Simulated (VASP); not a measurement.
Wanted: the native input for a VASP 6.6.1 run.

```
Task                   : single point
Functional             : PBE
Potentials or basis    : VASP PAW PBE potentials, release 64 (Pb_d)
Cutoff                 : 500 eV
k mesh                 : 14 × 14 × 14
Occupations            : gaussian, width 0.05 eV
Spin                   : no spin polarisation
Dipole correction      : no
Further INCAR settings : ALGO = Normal; EDIFF = 1e-06; NBANDS = 13
```

The structure of Pb lies in POSCAR:

```
Pb
1.0
    0.0000000000      2.5202648891      2.5202648891
    2.5202648891      0.0000000000      2.5202648891
    2.5202648891      2.5202648891      0.0000000000
Pb
1
Direct
    0.0000000000      0.0000000000      0.0000000000
```

The input as run:

INCAR

```
SYSTEM = Pb
PREC = Accurate
ENCUT = 500
EDIFF = 1E-6
ISMEAR = 0
SIGMA = 0.05
LREAL = .False.
LASPH = .True.
NELM = 120
ALGO = Normal
ISIF = 2
LWAVE = .False.
LCHARG = .False.
GGA = PE
NBANDS = 13
GGA_COMPAT = .False.
```

KPOINTS

```
regular mesh
0
Gamma
  14 14 14
  0 0 0
```

Potentials or basis: VASP PAW PBE potentials, release 64 (Pb_d).

The run is started by

```sh
$ cat potpaw_PBE.64/Pb_d/POTCAR > POTCAR
$ mpirun -np 1 vasp_std > vasp.out
```

It gave:

- Pressure: 0.0 GPa
- Band gap on the k mesh: zero (bands 7 and 8 overlap by 8.44 eV)

Caveat: spin-orbit coupling is left out, which moves the levels of the heavy elements.

Wall time 28 s on 1 thread of Intel(R) Xeon(R) Processor (Emerald Rapids) (shared host), peak memory 0.18 GiB.
